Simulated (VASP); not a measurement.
Set up this calculation in VASP 6.6.1, as the native input.

- Task: single point
- Functional: PBEsol
- Potentials or basis: VASP PAW PBE potentials, release 64 (Fe)
- Cutoff: 520 eV
- k mesh: 18 × 18 × 12
- Occupations: gaussian, width 0.1 eV
- Spin: no spin polarisation
- Dipole correction: no
- Further INCAR settings: ALGO = Fast; EDIFF = 1e-07; NBANDS = 15

The structure of Fe lies in POSCAR:

```
Fe
1.0
    2.4037455715      0.0000000000      0.0000000000
   -1.2018727858      2.0817047291      0.0000000000
    0.0000000000      0.0000000000      3.8048832719
Fe
2
Direct
    0.3333333333      0.6666666667      0.2500000000
    0.6666666667      0.3333333333      0.7500000000
```

This cell differs from its parent crystal: volume scaled by 0.97, then relaxed in part.

One way to write it, as run:

INCAR

```
SYSTEM = Fe
ALGO = Fast ; EDIFF = 1E-7
ENCUT = 520 ; GGA = PS
ISIF = 2 ; ISMEAR = 0
LASPH = .TRUE. ; LCHARG = .TRUE.
LELF = .TRUE. ; LREAL = .FALSE.
LVHAR = .TRUE. ; LWAVE = .FALSE.
NBANDS = 15 ; NELM = 80
PREC = Accurate ; SIGMA = 0.1
```

KPOINTS

```
k-points
0
G
  18 18 12
  0 0 0
```

Potentials or basis: VASP PAW PBE potentials, release 64 (Fe).

Command:

```sh
$ cat potpaw_PBE.64/Fe/POTCAR > POTCAR
$ mpirun -np 1 vasp_std > vasp.out
```

It gave:

```yaml
Pressure: 10.1 GPa
Band_gap_on_the_k_mesh: zero (band 8 reaches 8.56 eV, above the bottom of band 9 at 6.42 eV)
```

Caveat: the PAW data sets were made with another functional, which shifts forces and pressure a little; the run has no spin polarisation.

It took 31 s on 1 thread of Intel(R) Xeon(R) 6975P-C (Granite Rapids), on a shared host, peak memory 0.17 GiB.
